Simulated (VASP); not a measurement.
# Ga2AsP (P-4m2) in VASP: further runs, part 2 of 2

VASP 6.6.1.

## 3. G0W0 quasiparticle levels, PBE

POSCAR reads:

```
Ga2AsP
1.0
    3.9313280001      0.0000000000      0.0000000000
    0.0000000000      3.9313280001      0.0000000000
    0.0000000000      0.0000000000      5.5531814488
P Ga As
1 2 1
Direct
    0.0000000000      0.0000000000      0.0000000000
    0.0000000000      0.5000000000      0.7585251815
    0.5000000000      0.0000000000      0.2414748185
    0.5000000000      0.5000000000      0.5000000000
```

INCAR.step1 reads:

```
SYSTEM = Ga2AsP
PREC = Accurate ; ENCUT = 500
EDIFF = 1E-8 ; ISMEAR = 0
SIGMA = 0.01 ; LREAL = .False.
LASPH = .True. ; NELM = 100
ALGO = Normal ; LWAVE = .True.
LCHARG = .False. ; GGA = PE
```

INCAR.step2 reads:

```
SYSTEM = Ga2AsP
PREC = Accurate ; ENCUT = 500
EDIFF = 1E-8 ; ISMEAR = 0
SIGMA = 0.01 ; LREAL = .False.
LASPH = .True. ; NELM = 1
ALGO = Exact ; LWAVE = .True.
LCHARG = .False. ; GGA = PE
NBANDS = 488 ; LOPTICS = .True.
ISTART = 1
```

INCAR.step3 reads:

```
SYSTEM = Ga2AsP
PREC = Accurate ; ENCUT = 500
EDIFF = 1E-8 ; ISMEAR = 0
SIGMA = 0.01 ; LREAL = .False.
LASPH = .True. ; ALGO = EVGW0
LWAVE = .False. ; LCHARG = .False.
GGA = PE ; NELMGW = 1
NBANDS = 488 ; ENCUTGW = 180.0
NOMEGA = 48 ; PRECFOCK = Fast
ISTART = 1 ; NBANDSGW = 26
```

KPOINTS reads:

```
regular mesh
0
Gamma
  4 4 4
  0 0 0
```

Potentials or basis: VASP PAW PBE potentials, release 64 (P_GW, Ga_d_GW, As_GW).

The run is started by

```bash
> cat potpaw_PBE.64/P_GW/POTCAR potpaw_PBE.64/Ga_d_GW/POTCAR potpaw_PBE.64/As_GW/POTCAR > POTCAR
> cp INCAR.step1 INCAR
> mpirun -np 1 vasp_std > vasp.out
> cp INCAR.step2 INCAR
> mpirun -np 1 vasp_std > vasp.out
> cp INCAR.step3 INCAR
> mpirun -np 1 vasp_std > vasp.out
```

OUTCAR:

```text
SYSTEM = Ga2AsP
   PREC = Accurate
   ENCUT = 500
   EDIFF = 1E-8
   ISMEAR = 0
   LREAL = .False.
   LASPH = .True.
   GGA = PE
   NELMGW = 1
   ENCUTGW = 180.0
   PRECFOCK = Fast
   ISTART = 1

 ion  position               nearest neighbor table
   1  0.000  0.000  0.000-   2 2.38   3 2.38   2 2.38   3 2.38
   2  0.000  0.500  0.759-   1 2.38   1 2.38   4 2.43   4 2.43
   3  0.500  0.000  0.241-   1 2.38   1 2.38   4 2.43   4 2.43
   4  0.500  0.500  0.500-   2 2.43   3 2.43   3 2.43   2 2.43

  LATTYP: Found a simple tetragonal cell.
 ALAT       =     3.9313280001
 C/A-ratio  =     1.4125459511

  Lattice vectors:

 A1 = (   3.9313280001,   0.0000000000,   0.0000000000)
 A2 = (   0.0000000000,   3.9313280001,   0.0000000000)
 A3 = (   0.0000000000,   0.0000000000,   5.5531814488)

Analysis of symmetry for initial positions (statically):
=====================================================================
 Subroutine PRICEL returns:
 Original cell was already a primitive cell.

 Routine SETGRP: Setting up the symmetry group for a
 simple tetragonal supercell.

 Subroutine GETGRP returns: Found  8 space group operations
 (whereof  8 operations were pure point group operations)
 out of a pool of 16 trial point group operations.

The static configuration has the point symmetry D_2d.

Analysis of symmetry for dynamics (positions and initial velocities):
=====================================================================
 Subroutine PRICEL returns:
 Original cell was already a primitive cell.

 Routine SETGRP: Setting up the symmetry group for a
 simple tetragonal supercell.

 Subroutine GETGRP returns: Found  8 space group operations
 (whereof  8 operations were pure point group operations)
 out of a pool of 16 trial point group operations.

The dynamic configuration has the point symmetry D_2d.

 Subroutine INISYM returns: Found  8 space group operations
 (whereof  8 operations are pure point group operations),
 and found     1 'primitive' translations

----------------------------------------------------------------------------------------

                                     Primitive cell

  volume of cell :      85.8263

  direct lattice vectors                    reciprocal lattice vectors
     3.931328000  0.000000000  0.000000000     0.254366972  0.000000000  0.000000000
     0.000000000  3.931328000  0.000000000     0.000000000  0.254366972  0.000000000
     0.000000000  0.000000000  5.553181449     0.000000000  0.000000000  0.180076954

  length of vectors
     3.931328000  3.931328000  5.553181449     0.254366972  0.254366972  0.180076954

  position of ions in fractional coordinates (direct lattice)
     0.000000000  0.000000000  0.000000000
     0.000000000  0.500000000  0.758525181
     0.500000000  0.000000000  0.241474819
     0.500000000  0.500000000  0.500000000

  ion indices of the primitive-cell ions
   primitive index   ion index
                 1           1
                 2           2
                 3           3
                 4           4

----------------------------------------------------------------------------------------

 KPOINTS: regular mesh

Automatic generation of k-mesh.
 Grid dimensions read from file:
 generate k-points for:    4    4    4

 Generating k-lattice:

  Cartesian coordinates                     Fractional coordinates (reciprocal lattice)
     0.063591743  0.000000000  0.000000000     0.250000000  0.000000000  0.000000000
     0.000000000  0.063591743  0.000000000     0.000000000  0.250000000  0.000000000
     0.000000000  0.000000000  0.045019238     0.000000000  0.000000000  0.250000000

  Length of vectors
     0.063591743  0.063591743  0.045019238

  Shift w.r.t. Gamma in fractional coordinates (k-lattice)
     0.000000000  0.000000000  0.000000000

 Subroutine IBZKPT returns following result:
 ===========================================

 Found     18 irreducible k-points:

 Following reciprocal coordinates:
            Coordinates               Weight
  0.000000  0.000000  0.000000      1.000000
  0.250000  0.000000  0.000000      4.000000
  0.500000  0.000000  0.000000      2.000000
  0.250000  0.250000  0.000000      4.000000
  0.500000  0.250000  0.000000      4.000000
  0.500000  0.500000  0.000000      1.000000
[... 10 lines left out ...]
  0.500000  0.250000  0.500000      4.000000
  0.500000  0.500000  0.500000      1.000000
   k-points           NKPTS =     18   k-points in BZ     NKDIM =     64   number of bands    NBANDS=    488
   number of dos      NEDOS =    301   number of ions     NIONS =      4
   total plane-waves  NPLWV =  36000
   dimension x,y,z NGX =    30 NGY =   30 NGZ =   40
   dimension x,y,z NGXF=    60 NGYF=   60 NGZF=   80
   ions per type =               1   2   1
   NGX,Y,Z   is equivalent  to a cutoff of  12.69, 12.69, 11.97 a.u.
   NGXF,Y,Z  is equivalent  to a cutoff of  25.37, 25.37, 23.95 a.u.
 SYSTEM =  Ga2AsP
   PREC   = accura    normal or accurate (medium, high low for compatibility)
   ISTART =      1    job   : 0-new  1-cont  2-samecut
   ICHARG =      0    charge: 1-file 2-atom 10-const
   ISPIN  =      1    spin polarized calculation?
   LNONCOLLINEAR =      F non collinear calculations
   LSORBIT =      F    spin-orbit coupling
   LASPH  =      T    aspherical Exc in radial PAW
   ENCUT  =  500.0 eV  36.75 Ry    6.06 a.u.   7.17  7.17 10.12*2*pi/ulx,y,z
   NELM   =     60;   NELMIN=  2; NELMDL=  0     # of ELM steps
   EDIFF  = 0.1E-07   stopping-criterion for ELM
   LREAL  =      F    real-space projection
   EDIFFG = 0.1E-06   stopping-criterion for IOM
   NSW    =      0    number of steps for IOM
   IBRION =     -1    ionic relax: 0-MD 1-quasi-New 2-CG
   NFREE  =      0    steps in history (QN), initial steepest desc. (CG)
   ISIF   =      0    stress and relaxation
   ISYM   =      3    0-nonsym 1-usesym 2-fastsym
   POTIM  = 0.5000    time-step for ionic-motion
   TEBEG  =    0.0;   TEEND  =   0.0 temperature during run
   PSTRESS=    0.0 pullay stress
   NELECT =      36.0000    total number of electrons
   NUPDOWN=      -1.0000    fix difference up-down
   EMIN   =  10.00;   EMAX   =-10.00  energy-range for DOS
   EFERMI =   0.00;   METHOD = LEGACY
   ISMEAR =     0;   SIGMA  =   0.01  broadening in eV -4-tet -1-fermi 0-gaus
   EFERMI_NEDOS =   21; number of points for ismear=-14 and -15
   IALGO  =     38    algorithm
   IMIX   =      4    mixing-type and parameters
     AMIX     =   0.40;   BMIX     =  1.00
     AMIX_MAG =   1.60;   BMIX_MAG =  1.00
  volume/ion in A,a.u.               =      21.46       144.80
  Fermi-wavevector in a.u.,A,eV,Ry     =   1.225469  2.315800 20.432866  1.501773
  Thomas-Fermi vector in A             =   2.360505
   LORBIT       =      0    0 simple, 1 ext, 2 COOP (PROOUT), +10 PAW based schemes
   GGA     = PE    functional components
   LHFCALC =     T    Hartree Fock is set to
   PRECFOCK=fast      Normal, Fast or Accurate (Low or Medium for compatibility)
   ENCUT4O =  -1.0   cutoff for four orbital integrals eV
   NKREDX  =     1    reduce k-point grid by
   NKREDY  =     1    reduce k-point grid by
   NKREDZ  =     1    reduce k-point grid by
   AEXX    =    1.0000 exact exchange contribution
   HFSCREEN=    0.0000 screening length (either q_TF or 0.3 A-1)
   HFSCREENC=   0.0000 screening length for correlation (either q_TF or 0.3 A-1)
   ENCUTFOCK=  -1.0 apply spherical cutoff to Coloumb kernel
   IVDW    =     0    specifies the selected vdW correction
   LEPSILON=     F    determine dielectric tensor
   LRPA    =     F    only Hartree local field effects (RPA)
   LRPAFORCE           =     F    calculate RPA forces
   ENCUTGW             = 180.0    cutoff for response function in eV
   ENCUTGWSOFT         = 144.0    soft cutoff for Coulomb kernel in GW response function in eV
   ENCUTLF             =  -1.0    cutoff for local field effects
   NELMGW              =     1    number of iterations in solving QP/BSE equation
   NELMHF              =     1    number of iterations in the inner HF iteration
   NKREDLFX            =     1    NKREDLFY  =   1   NKREDLFZ  =   1
 non-spin polarized calculation
 Gauss-broadening in eV      SIGMA  =   0.01
  energy-cutoff  :      500.00
  volume of cell :       85.83
 maximum number of plane-waves:      2212
 NGX is ok and might be reduce to    30
  NGX = 16; NGY = 16; NGZ = 24
   NGX = 15   NGY = 15   NGZ = 21
 maximum number of plane-waves:       484

 QP shifts <psi_nk| G(iteration)W_0 |psi_nk>: iteration 1
 for sc-GW calculations column KS-energies equals QP-energies in previous step
 and V_xc(KS)=  KS-energies - (<T + V_ion + V_H > + <T+V_H+V_ion>^1  + <V_x>^1)

 k-point   1 :       0.0000    0.0000    0.0000
  band No.  KS-energies  QP-energies   sigma(KS)   V_xc(KS)     V^pw_x(r,r')   Z            occupation Imag(sigma)

      1     -10.7222     -12.8046     -24.4256     -21.3087     -34.4325       0.6681       2.0000       0.1998
      2     -10.6145     -12.7945     -24.9400     -21.6981     -35.0363       0.6724       2.0000       0.1670
      3     -10.6145     -12.7945     -24.9400     -21.6981     -35.0363       0.6724       2.0000       0.1670
      4     -10.6096     -12.7770     -24.9190     -21.6983     -35.0047       0.6730       2.0000       0.1661
      5     -10.5583     -12.7601     -25.0382     -21.7825     -35.1346       0.6763       2.0000       0.1544
      6     -10.5583     -12.7601     -25.0382     -21.7825     -35.1346       0.6763       2.0000       0.1544
[... 18 lines left out ...]
     25      12.2307      12.1384      -8.1865      -8.0658      -2.7464       0.7641       0.0000      -0.2993
     26      13.7868      13.8909     -10.3775     -10.5168      -4.8318       0.7471       0.0000      -0.3239
[... 484 lines left out ...]
      1     -10.7173     -12.8048     -24.4259     -21.3006     -34.4320       0.6679       2.0000       0.1991
      2     -10.7041     -12.7959     -24.4790     -21.3478     -34.5159       0.6681       2.0000       0.2027
      3     -10.5888     -12.7859     -25.0134     -21.7603     -35.1165       0.6754       2.0000       0.1603
      4     -10.5713     -12.7706     -25.0250     -21.7742     -35.1322       0.6765       2.0000       0.1587
      5     -10.5597     -12.7451     -25.0156     -21.7837     -35.1170       0.6762       2.0000       0.1595
      6     -10.5597     -12.7451     -25.0156     -21.7837     -35.1170       0.6762       2.0000       0.1595
[... 18 lines left out ...]
     25      10.1891      10.0871      -9.5233      -9.3888      -4.6681       0.7582       0.0000      -0.1890
     26      10.1891      10.0871      -9.5233      -9.3888      -4.6681       0.7582       0.0000      -0.1890
```

Run time: 53 min. Hardware: 1 thread of Intel Xeon 6975P-C (Granite Rapids), shared host; peak memory 2.1 GiB.

Results:

| Quantity | Value |
| --- | --- |
| Quasiparticle gap | 1.77 eV |
| Least direct quasiparticle gap | 1.92 eV |
| Band gap of the starting levels on the mesh | 1.07 eV |
| Least direct gap of the starting levels on the mesh | 1.07 eV |

Caveat: the k points lie up to 0.40 Å⁻¹ apart; bands, screening cutoff and mesh are small and nothing is extrapolated, so the quasiparticle values aren't converged.
